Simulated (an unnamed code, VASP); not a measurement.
**GaOs4 in VASP and in the unnamed code**

```
Ga Os
1.0
     3.88925   -3.90333    0.00000
     3.88925    3.90333    0.00000
     0.00000    0.00000    2.71253
Ga Os
1 4
Direct
  0.00000 0.00000 0.50000
  0.28532 0.71468 0.00000
  0.71468 0.28532 0.00000
  0.68153 0.68153 0.50000
  0.31847 0.31847 0.50000
```

Alike in both runs: functional PBE; k mesh 3 × 3 × 5; occupations gaussian, width 0.2 eV; no spin polarisation.

The unnamed code relaxed the structure, and its values are those at the end. VASP's run is a single point on that final structure, the one shown.

```csv
,VASP,unnamed code
version,VASP 6.6.1,unnamed code
potentials or method,"VASP PAW PBE potentials, release 64 (Ga_d, Os)","scalar-relativistic, plane waves, PAW"
plane-wave cutoff (eV),520,420
valence electrons in the cell,45,77
```

```csv
,VASP,unnamed code,unnamed code less VASP
gap on the k mesh at the Fermi level (eV),none,none,-
pressure (GPa),0.3,0.3,+0.02
rms of the force components (eV/Å),0.016,0.017,+0.0010
```

A gap of «none» marks a metal or a gap that the smearing closes. With one functional, cell and mesh, what is left measures potentials, basis and numerics. VASP's potentials hold 45 valence electrons a cell and the unnamed code's 77, so a difference there can come from the potentials and not from the codes.

The k mesh is coarse, so the values compare programs but aren't converged. Neither program's run includes spin-orbit coupling.

Run times:

- unnamed code: 39 s of wall time on 1 thread of an Intel Xeon at 2.7 GHz, started by `dft run input.yaml --threads 1 --pin off --max-ram 2560MiB --backend cpu --events-out ev --progress --plain --runs-dir out`.

Each run was timed once on a shared host, so it is rough. The unnamed code's time covers its whole relaxation, of 10 steps. The unnamed code was a development build. These times show the scale of the cost.
